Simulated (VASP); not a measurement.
Wanted: the native input for a VASP 6.6.1 run.

| Quantity | Value |
| --- | --- |
| Task | single point |
| Functional | PBE |
| Potentials or basis | VASP PAW PBE potentials, release 64 (Na_pv, K_sv, Br) |
| Cutoff | 500 eV |
| k mesh | 4 × 4 × 4 |
| Occupations | gaussian, width 0.01 eV |
| Spin | no spin polarisation |
| Dipole correction | no |
| Further INCAR settings | ALGO = Normal; EDIFF = 1e-06; NBANDS = 23 |

The structure of KNaBr2 lies in POSCAR:

```
KNaBr2
1.0
    2.2092103858      1.2754882109      7.3202981125
   -2.2092103858      1.2754882109      7.3202981125
    0.0000000000     -2.5509764219      7.3202981125
Na K Br
1 1 2
Direct
    1.0000000000      0.0000000000      0.0000000000
    0.5000000000      0.5000000000      0.5000000000
    0.2587245967      0.2587245967      0.2587245967
    0.7412754033      0.7412754033      0.7412754033
```

These files were run (other wordings do the same):

INCAR

```
SYSTEM = KNaBr2
ALGO = Normal ; EDIFF = 1E-6
ENCUT = 500 ; GGA = PE
GGA_COMPAT = .False. ; ISIF = 2
ISMEAR = 0 ; LASPH = .True.
LCHARG = .True. ; LELF = .True.
LREAL = .False. ; LVHAR = .True.
LWAVE = .False. ; NBANDS = 23
NELM = 120 ; PREC = Accurate
SIGMA = 0.01
```

KPOINTS

```
k-points
0
Gamma
  4 4 4
  0 0 0
```

Potentials or basis: VASP PAW PBE potentials, release 64 (Na_pv, K_sv, Br).

Launch:

```sh
$ cat potpaw_PBE.64/Na_pv/POTCAR potpaw_PBE.64/K_sv/POTCAR potpaw_PBE.64/Br/POTCAR > POTCAR
$ mpirun -np 1 vasp_std > vasp.out
```

It gave:

```json
{"Pressure": "0.8 GPa", "Largest force": "0.004 eV/Å", "Band gap on the k mesh": "4.26 eV"}
```

It took 110 s on 1 thread of Intel(R) Xeon(R) Processor (Emerald Rapids), on a shared host, peak memory 0.48 GiB.
